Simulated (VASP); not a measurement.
Set up this calculation in VASP 6.6.1, as the native input.

* Task: single point
* Functional: PBE
* Potentials or basis: VASP PAW PBE potentials, release 64 (Os, Br)
* Cutoff: 520 eV
* k mesh: 12 × 12 × 12
* Occupations: gaussian, width 0.1 eV
* Spin: no spin polarisation
* Dipole correction: no
* Further INCAR settings: ALGO = Fast; EDIFF = 1e-06; NBANDS = 24

The structure of Os3Br lies in POSCAR:

```
Os3Br
1.0
    3.9526049890      0.0000000000      0.0000000000
    0.0000000000      3.9526049890      0.0000000000
    0.0000000000      0.0000000000      3.9526049890
Os Br
3 1
Direct
    0.0000000000      0.5000000000      0.5000000000
    0.5000000000      0.0000000000      0.5000000000
    0.5000000000      0.5000000000      0.0000000000
    0.0000000000      0.0000000000      0.0000000000
```

These files were run (other wordings do the same):

INCAR

```
PREC = Accurate ; ENCUT = 520
EDIFF = 1E-6 ; ISMEAR = 0
SIGMA = 0.1 ; LREAL = False
LASPH = True ; NELM = 60
ALGO = Fast ; ISIF = 2
LWAVE = False ; LCHARG = False
GGA = PE ; NBANDS = 24
```

KPOINTS

```
Automatic mesh
0
Gamma
  12 12 12
```

Potentials or basis: VASP PAW PBE potentials, release 64 (Os, Br).

The run is started by

```console
$ cat potpaw_PBE.64/Os/POTCAR potpaw_PBE.64/Br/POTCAR > POTCAR
$ mpirun -np 1 vasp_std > vasp.out
```

Results of the run:

```
Pressure               : 0.3 GPa
Band gap on the k mesh : zero (an odd number of electrons rules out a gap without spin polarisation)
```

Caveat: spin-orbit coupling is left out, which moves the levels of the heavy elements.

Run time: 2.7 min on 1 thread of Oxide Virtual Turin-like Processor, on a shared host, peak memory 0.22 GiB.
